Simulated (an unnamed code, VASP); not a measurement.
**Zr4AgS8 in VASP and in the unnamed code**

```
Zr S Ag
1.0
     7.36000    0.00000    0.00000
    -3.68000    6.37395    0.00000
     0.00000    0.00000   13.90000
Zr S Ag
4 8 1
Direct
  0.02677 0.01298 0.18285
  0.02452 0.51169 0.17407
  0.52324 0.01266 0.18280
  0.52271 0.50886 0.18354
  0.35760 0.17812 0.28965
  0.19319 0.34537 0.07690
  0.36257 0.68105 0.28988
  0.19256 0.84715 0.07635
  0.85506 0.17289 0.29032
  0.69019 0.34539 0.07710
  0.85556 0.68116 0.28985
  0.69162 0.84534 0.07973
  0.02453 0.51142 0.38753
```

Alike in both runs: functional PBE; dispersion D3(BJ); k mesh 2 × 2 × 1; occupations gaussian, width 0.02 eV; collinear spin.

The unnamed code relaxed the structure, and its values are those at the end. VASP's run is a single point on that final structure, the one shown.

```csv
,VASP,unnamed code
version,VASP 6.6.1,unnamed code
potentials or method,"VASP PAW PBE potentials, release 64 (Zr_sv, S, Ag)","scalar-relativistic, plane waves, PAW"
plane-wave cutoff (eV),400,420
valence electrons in the cell,107,115
```

|  | VASP | unnamed code | unnamed code less VASP |
| --- | --- | --- | --- |
| rms of the force components (eV/Å) | 0.011 | 0.010 | -0.0014 |
| net moment per atom (μB) | 0.04 | 0.04 | 0.000 |
| size of the moment on the site where the two differ most (μB) | 0.08 | 0.06 | -0.017 |

Site moments also hang on the region over which each program counts them. VASP's potentials hold 107 valence electrons a cell and the unnamed code's 115, so a difference there can come from the potentials and not from the codes. The unnamed code's warnings: xc potential rough in thin density.

The k mesh is coarse, so the values compare programs but aren't converged.

How long it took:

- unnamed code: 5.4 min of wall time on 2 threads of an Arm Neoverse V2, started by `dft run input.yaml --threads 2 --pin off --max-ram 5120MiB --backend cpu --events-out ev --progress --plain --runs-dir out`.

Each run was timed once on a shared host, so it is rough. The unnamed code's time covers its whole relaxation, of 20 steps. The unnamed code was a development build.
